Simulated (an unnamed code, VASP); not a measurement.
# One calculation of Li3Ta2O, two programs

```
Li Ta O
1.0
     4.39339    0.00000    0.00000
     0.00000    4.39339    0.00000
     0.00000    0.00000    4.67861
Li Ta O
3 2 1
Direct
  0.00000 0.00000 0.26199
  0.00000 0.00000 0.73801
  0.50000 0.50000 0.50000
  0.50000 0.00000 0.00000
  0.00000 0.50000 0.00000
  0.50000 0.50000 0.00000
```

Alike in both runs: task relaxation of cell and atoms; functional PBE; k mesh 4 × 4 × 4; occupations gaussian, width 0.1 eV; no spin polarisation.

```csv
,VASP,unnamed code
version,VASP 6.6.1,unnamed code
potentials or method,"VASP PAW PBE potentials, release 64 (Li_sv, Ta_sv_GW, O)","scalar-relativistic, plane waves, PAW"
plane-wave cutoff (eV),880,420
valence electrons in the cell,41,41
```

```tsv
	VASP	unnamed code	unnamed code less VASP
gap on the k mesh at the Fermi level, each at its own relaxed structure (eV)	none	none	-
relaxed volume (Å³/atom)	17.38	17.43	+0.055
relaxed length of the cell vector where the two differ most in proportion (Å)	4.120	4.125	+0.0048
```

A gap of «none» marks a metal or a gap that the smearing closes.

Neither program's run includes spin-orbit coupling. Noted on VASP's run: the volume moved by over 15 %.

Time and hardware:

- unnamed code: 66 s of wall time on 1 thread of an Arm Neoverse N1, started by `dft run input.yaml --threads 1 --pin off --max-ram 2560MiB --backend cpu --events-out ev --progress --plain --runs-dir out`.

Each run was timed once on a shared host, so it is rough. The unnamed code's time covers its whole relaxation, of 13 steps. The unnamed code was a development build. These times show the scale of the cost.
